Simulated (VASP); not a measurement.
Here is a VASP 6.6.1 calculation.

Contents of POSCAR:

```
SiO2
1.0
    4.9831211800      0.0000000000      0.0000000000
    0.0000000000      4.9831211800      0.0000000000
    0.0000000000      0.0000000000      6.9224337800
Si O
4 8
Direct
    0.8020595700      0.8020595700      0.5000000000
    0.6979404300      0.3020595700      0.2500000000
    0.1979404300      0.1979404300      0.0000000000
    0.3020595700      0.6979404300      0.7500000000
    0.2616871100      0.3914946500      0.8189259800
    0.1085053500      0.7616871100      0.5689259800
    0.7383128900      0.6085053500      0.3189259800
    0.8914946500      0.2383128900      0.0689259800
    0.7616871100      0.1085053500      0.4310740200
    0.6085053500      0.7383128900      0.6810740200
    0.2383128900      0.8914946500      0.9310740200
    0.3914946500      0.2616871100      0.1810740200
```

File INCAR.step1:

```
SYSTEM = SiO2
ALGO = Normal ; EDIFF = 1E-4
ENCUT = 520 ; GGA = PE
ISMEAR = -1 ; KPAR = 4
LASPH = .True. ; LCHARG = .False.
LREAL = .False. ; LWAVE = .True.
NELM = 60 ; PREC = Accurate
SIGMA = 0.02
```

File INCAR.step2:

```
SYSTEM = SiO2
ALGO = Normal ; EDIFF = 1E-7
EDIFFG = -0.01 ; ENCUT = 520
IBRION = 2 ; ISIF = 2
ISMEAR = -1 ; ISTART = 1
KPAR = 4 ; LASPH = .True.
LCHARG = .False. ; LMIXTAU = .True.
LREAL = .False. ; LWAVE = .False.
METAGGA = R2SCAN ; NELM = 60
NSW = 50 ; PREC = Accurate
SIGMA = 0.02
```

File KPOINTS:

```
k-points
0
Gamma
  6 6 4
  0 0 0
```

Potentials or basis: VASP PAW PBE potentials, release 64 (Si, O).

Run with:

```sh
$ cat potpaw_PBE.64/Si/POTCAR potpaw_PBE.64/O/POTCAR > POTCAR
$ cp INCAR.step1 INCAR
$ mpirun -np 4 vasp_std > vasp.out
$ cp INCAR.step2 INCAR
$ mpirun -np 4 vasp_std > vasp.out
```

(1) Estimate the energy gained by relaxing.

(2) Estimate the band gap on the k mesh.

Results:

(1) 0.0 meV/atom.

(2) 6.34 eV.

The r2SCAN relaxation behind this (12 atoms in its input) took 12 min of wall time on 4 MPI ranks of AMD EPYC 7R43 (Zen 3). The host was shared with other jobs.
